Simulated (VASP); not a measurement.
Set up this calculation in VASP 6.6.1, as the native input.

```yaml
Task: single point
Functional: r2SCAN
Potentials_or_basis: VASP PAW PBE potentials, release 64 (Sr_sv, F, Br)
Cutoff: 580 eV
k_mesh: 6 × 6 × 1
Occupations: fermi-dirac, width 0.02 eV
Spin: no spin polarisation
Dipole_correction: yes
Further_INCAR_settings: ALGO = Normal; EDIFF = 1e-06; NBANDS = 19
```

The system is SrBrF, a slab with vacuum.

```xyz
3
Lattice="3.9623 0.0000 0.0000 -1.9811 3.4314 0.0000 0.0000 0.0000 30.7211" Properties=species:S:1:pos:R:3 pbc="T T T"
Sr    0.0000    2.2876    9.3047
F     1.9811    1.1438   10.3645
Br    1.9811    1.1438    7.3308
```

One way to write it, as run:

POSCAR

```
SrBrF
1.0
    3.9622680323      0.0000000000      0.0000000000
   -1.9811340161      3.4314247726      0.0000000000
    0.0000000000      0.0000000000     30.7211195200
Sr F Br
1 1 1
Direct
    0.3333333333      0.6666666667      0.3028748708
    0.6666666667      0.3333333333      0.3373752584
    0.6666666667      0.3333333333      0.2386240924
```

INCAR.step1

```
PREC = Accurate
ENCUT = 580
ISMEAR = -1
SIGMA = 0.02
LREAL = False
LASPH = True
NELM = 120
LDIPOL = True
IDIPOL = 3
DIPOL = 0.5 0.5 0.293
NBANDS = 19
GGA = PE
ALGO = Normal
EDIFF = 1E-5
LWAVE = True
LCHARG = False
GGA_COMPAT = False
NELMDL = -8
```

INCAR.step2

```
PREC = Accurate
ENCUT = 580
EDIFF = 1E-6
ISMEAR = -1
SIGMA = 0.02
LREAL = False
LASPH = True
NELM = 120
ALGO = Normal
ISIF = 2
LWAVE = False
LCHARG = True
LDIPOL = True
IDIPOL = 3
DIPOL = 0.5 0.5 0.293
METAGGA = R2SCAN
LMIXTAU = True
LELF = True
LVHAR = True
LVACPOTAV = True
NBANDS = 19
ISTART = 1
GGA_COMPAT = False
```

KPOINTS

```
regular mesh
0
Gamma
  6 6 1
```

Potentials or basis: VASP PAW PBE potentials, release 64 (Sr_sv, F, Br).

Command:

```bash
$ cat potpaw_PBE.64/Sr_sv/POTCAR potpaw_PBE.64/F/POTCAR potpaw_PBE.64/Br/POTCAR > POTCAR
$ cp INCAR.step1 INCAR
$ mpirun -np 1 vasp_std > vasp.out
$ cp INCAR.step2 INCAR
$ mpirun -np 1 vasp_std > vasp.out
```

It gave:

```
Largest force          : 0.018 eV/Å
Band gap on the k mesh : 4.10 eV
```

Caveat: the PAW data sets were made with another functional, which shifts forces and pressure a little.

Run time: 17 min on 1 thread of Intel Xeon 8259CL (shared host), peak memory 0.67 GiB.
